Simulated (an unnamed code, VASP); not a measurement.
YAlC4N4 in VASP and in the unnamed code

```
CELL_PARAMETERS angstrom
6.04890 0.00000 0.00000
0.00000 6.04890 0.00000
0.00000 0.00000 6.04890
ATOMIC_POSITIONS crystal
Y 0.00000 0.00000 0.00000
Al 0.50000 0.50000 0.50000
C 0.20101 0.20101 0.20101
C 0.20101 0.79899 0.79899
C 0.79899 0.20101 0.79899
C 0.79899 0.79899 0.20101
N 0.31268 0.31268 0.31268
N 0.31268 0.68732 0.68732
N 0.68732 0.31268 0.68732
N 0.68732 0.68732 0.31268
```

Alike in both runs: task relaxation of cell and atoms; functional PBE; k mesh 4 × 4 × 4; occupations gaussian, width 0.1 eV; no spin polarisation.

|  | VASP | unnamed code |
| --- | --- | --- |
| version | VASP 6.6.1 | unnamed code |
| potentials or method | VASP PAW PBE potentials, release 64 (Y_sv, Al, C, N) | scalar-relativistic, plane waves, PAW |
| plane-wave cutoff (eV) | 600 | 420 |
| valence electrons in the cell | 50 | 50 |

The unnamed code gave:

| Quantity | Value |
| --- | --- |
| gap on the k mesh at the Fermi level, each at its own relaxed structure (eV) | none |
| relaxed volume (Å³/atom) | 24.38 |
| relaxed length of the cell vector where the two differ most in proportion (Å) | 6.247 |

Problem. What did VASP give for the same quantities?

Solution. gap on the k mesh at the Fermi level, each at its own relaxed structure (eV): none; relaxed volume (Å³/atom): 24.44; relaxed length of the cell vector where the two differ most in proportion (Å): 6.252.

A gap of «none» marks a metal or a gap that the smearing closes.

Time and hardware:

- unnamed code: 13 s of wall time on 1 thread of an AMD EPYC 9R45 (Zen 5), started by `dft run input.yaml --threads 1 --pin off --max-ram 2560MiB --backend cpu --events-out ev --progress --plain --runs-dir out`.

Each time is that of a single run on a host shared with other jobs, which can slow it. The unnamed code's time covers its whole relaxation, of 4 steps. The unnamed code was a development build.
